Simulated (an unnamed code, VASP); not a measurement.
Two plane-wave programs on ZnCu4

```
Zn Cu
1.0
     2.51960    0.00000    0.00000
     0.00000    3.56325    0.00000
     0.00000    0.00000   21.03920
Zn Cu
1 4
Direct
  0.00000 0.00000 0.38421
  0.50000 0.50000 0.43849
  0.00000 0.00000 0.50000
  0.50000 0.50000 0.56151
  0.00000 0.00000 0.61579
```

Alike in both runs: task single point; functional PBEsol; k mesh 16 × 12 × 1; occupations fermi-dirac, width 0.1 eV; no spin polarisation.

|  | VASP | unnamed code |
| --- | --- | --- |
| version | VASP 6.6.1 | unnamed code |
| potentials or method | VASP PAW PBE potentials, release 64 (Zn, Cu) | PAW with the unnamed code's default frozen-core files, scalar-relativistic |
| plane-wave cutoff (eV) | 520 | 420 |
| valence electrons in the cell | 56 | 88 |

The unnamed code gave:

| Property | Result |
| --- | --- |
| rms of the force components (eV/Å) | 0.152 |

Question: Estimate VASP's values.

Answer: rms of the force components (eV/Å): 0.163.

VASP's potentials were made for PBE, not for PBEsol. Atom by atom the forces differ by 0.017 eV/Å (rms over components). VASP's potentials hold 56 valence electrons a cell and the unnamed code's 88, so a difference there can come from the potentials and not from the codes.

Cost of the runs:

- unnamed code: 25 s of wall time on 2 threads of an Intel Xeon Platinum 8488C (Sapphire Rapids), started by `dft run input.yaml --threads 2 --pin off --max-ram 4096MiB --backend cpu --events-out ev --progress --plain --runs-dir out`.

Each time is that of a single run on a shared host, so it is rough. A run may also have computed things that aren't shown. The unnamed code was a development build. These times show the scale of the cost.
